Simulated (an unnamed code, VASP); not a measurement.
## One calculation of Ti, two programs

```
Ti
1.0
     4.37673    0.00000    0.00000
    -2.18836    3.79036    0.00000
     0.00000    0.00000    2.72417
Ti
3
Direct
  0.00000 0.00000 0.00000
  0.33333 0.66667 0.50000
  0.66667 0.33333 0.50000
```

Change from the starting cell: mode 6 frozen in at +0.000 Å, equal normal strain along x, y and z -0.0167.

Alike in both runs: task single point; functional LDA; k mesh 12 × 12 × 14; occupations gaussian, width 0.15 eV; no spin polarisation.

|  | VASP | unnamed code |
| --- | --- | --- |
| version | VASP 6.6.1 | unnamed code |
| potentials or method | VASP PAW LDA potentials, release 64 (Ti_sv) | scalar-relativistic, plane waves, PAW |
| plane-wave cutoff (eV) | 520 | 520 |
| valence electrons in the cell | 36 | 36 |

The unnamed code gave:

- gap on the k mesh at the Fermi level (eV): none
- pressure (GPa): 7.1
- traceless stress, the component that is largest in VASP (GPa): 0.27

**Question.** What did VASP give for the same quantities?

**Answer.** gap on the k mesh at the Fermi level (eV): none; pressure (GPa): 6.4; traceless stress, the component that is largest in VASP (GPa): 0.28.

The unnamed code warns that its potentials were made for another functional, while VASP's fit it. LDA's correlation is that of Perdew and Zunger in VASP and of Perdew and Wang (1992) in the unnamed code. A gap of «none» marks a metal or a gap that the smearing closes.

Run times:

|  | VASP | unnamed code |
| --- | --- | --- |
| wall time | not given | 14 s |
| run on | 1 core | 2 threads |
| processor | Intel Xeon 8259CL | Arm Neoverse N1 |
| launch command | `mpirun -np 1 vasp_std > vasp.out` | `dft run input.yaml --threads 2 --pin off --max-ram 4096MiB --backend cpu --events-out ev --progress --plain --runs-dir out` |

Each time is that of a single run on a shared host, so it is rough. A time includes anything else that the run computed. The unnamed code was a development build.
